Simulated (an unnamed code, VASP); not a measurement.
## Two plane-wave programs on Te2I3

INCAR

```
SYSTEM = Te2I3
PREC = Accurate
ENCUT = 600
EDIFF = 1E-7
ISMEAR = 0
SIGMA = 0.1
LREAL = .FALSE.
LASPH = .TRUE.
NELM = 60
ALGO = Normal
ISIF = 3
LWAVE = .FALSE.
LCHARG = .FALSE.
GGA = PE
IBRION = 2
NSW = 90
EDIFFG = -0.04
```

File KPOINTS:

```
Automatic mesh
0
G
  3 3 3
  0 0 0
```

The input POSCAR:

```
Te2I3
1.0
    3.9910470000      2.3042320600      3.1990046200
   -3.9910470000      2.3042320600      3.1990046200
    0.0000000000     -4.6084641200      3.1990046200
Te I
2 3
Direct
    0.2578843500      0.2578843500      0.2578843500
    0.7421156500      0.7421156500      0.7421156500
    0.2467715700      0.7532284300      0.0000000000
    0.0000000000      0.2467715700      0.7532284300
    0.7532284300      0.0000000000      0.2467715700
```

Input for the unnamed code:

```yaml
crystal:
  lattice:
    - [3.991047, 2.30423206, 3.19900462]
    - [-3.991047, 2.30423206, 3.19900462]
    - [0.0, -4.60846412, 3.19900462]
  atoms:
    - { symbol: Te, position: [0.25788435, 0.25788435, 0.25788435] }
    - { symbol: Te, position: [0.74211565, 0.74211565, 0.74211565] }
    - { symbol: I, position: [0.24677157, 0.75322843, 0.0] }
    - { symbol: I, position: [0.0, 0.24677157, 0.75322843] }
    - { symbol: I, position: [0.75322843, 0.0, 0.24677157] }
basis:
  ecutwfc: 420
kpoints:
  mp_grid: { grid: [3, 3, 3] }
hamiltonian:
  xc: pbe
scf:
  occupations: { method: gaussian, width: 0.1 }
  lower_state_search: "off"
output:
  forces: true
  stress: true
  eigenvalues: true
relax:
  adjacent_minimum: "off"
  f_tol: 0.04
  max_steps: 70
  cell: { stress_tol: 0.4 }
```

Change from the starting cell: species swapped into the Ni3Se2 type (R32, No. 155).

Alike in both runs: task relaxation of cell and atoms; functional PBE; k mesh 3 × 3 × 3; occupations gaussian, width 0.1 eV; no spin polarisation.

```csv
,VASP,unnamed code
version,VASP 6.6.1,unnamed code
potentials or method,"VASP PAW PBE potentials, release 64 (Te, I), cutoff 600 eV","scalar-relativistic, plane waves, PAW"
valence electrons in the cell,33,83
```

The unnamed code gave:

```
gap on the k mesh at the Fermi level, each at its own relaxed structure (eV) : none
relaxed volume (Å³/atom)                                                     : 52.06
relaxed cell length with the largest relative difference (Å)                 : 6.496
```

Task: What did VASP give for the same quantities?

Result: gap on the k mesh at the Fermi level, each at its own relaxed structure (eV): none; relaxed volume (Å³/atom): 84.63; relaxed cell length with the largest relative difference (Å): 7.771.

A gap of «none» marks a metal or a gap that the smearing closes. One of these differences is far larger than is usual between the two programs; its cause wasn't traced. VASP's potentials hold 33 valence electrons a cell and the unnamed code's 83, so a difference there can come from the potentials and not from the codes.

The k mesh is coarse, so the values compare programs but aren't converged. Spin-orbit coupling is off throughout. Noted on VASP's run: the volume moved by over 15 %.

How long it took:

- unnamed code: 50 s of wall time on 1 thread of an Intel Xeon 6975P-C (Granite Rapids), started by `dft run input.yaml --threads 1 --pin off --max-ram 2560MiB --backend cpu --events-out ev --progress --plain --runs-dir out`.

Each run was timed once on a shared host, so it is rough. The unnamed code's time covers its whole relaxation, of 15 steps. The unnamed code was a development build. These times show the scale of the cost.
